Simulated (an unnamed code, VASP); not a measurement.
# Hf2S: VASP beside the unnamed code

```
Hf S
1.0
     3.26152    0.00000    0.00000
     0.00000    3.26152    0.00000
     0.00000    0.00000    6.51936
Hf S
2 1
Direct
  0.00000 0.00000 0.80885
  0.00000 0.00000 0.19115
  0.00000 0.00000 0.50000
```

Alike in both runs: task single point; functional PBE; k mesh 6 × 6 × 4; occupations gaussian, width 0.1 eV; no spin polarisation.

|  | VASP | unnamed code |
| --- | --- | --- |
| version | VASP 6.6.1 | unnamed code |
| potentials or method | VASP PAW PBE potentials, release 64 (Hf_pv, S), cutoff 520 eV | scalar-relativistic, plane waves, PAW |
| valence electrons in the cell | 26 | 58 |

VASP gave:

```
gap on the k mesh at the Fermi level (eV) : none
rms of the force components (eV/Å)        : 3.380
```

**Question.** Estimate the unnamed code's values.

**Answer.** gap on the k mesh at the Fermi level (eV): none; rms of the force components (eV/Å): 3.317.

Atom by atom the forces differ by 0.062 eV/Å (rms over components). A gap of «none» marks a metal or a gap that the smearing closes. The functional is the same, so the differences come from potentials, cutoffs and numerics. VASP's potentials hold 26 valence electrons a cell and the unnamed code's 58, so a difference there can come from the potentials and not from the codes.

Neither program's run includes spin-orbit coupling.

Run times:

- unnamed code: 4.2 s of wall time on 1 thread of an Intel Xeon Platinum 8259CL (Skylake/Cascade Lake), started by `dft run input.yaml --threads 1 --pin off --max-ram 2560MiB --backend cpu --events-out ev --progress --plain --runs-dir out`.

Each time is that of a single run on a shared host, so it is rough. A time includes anything else that the run computed. The unnamed code was a development build.
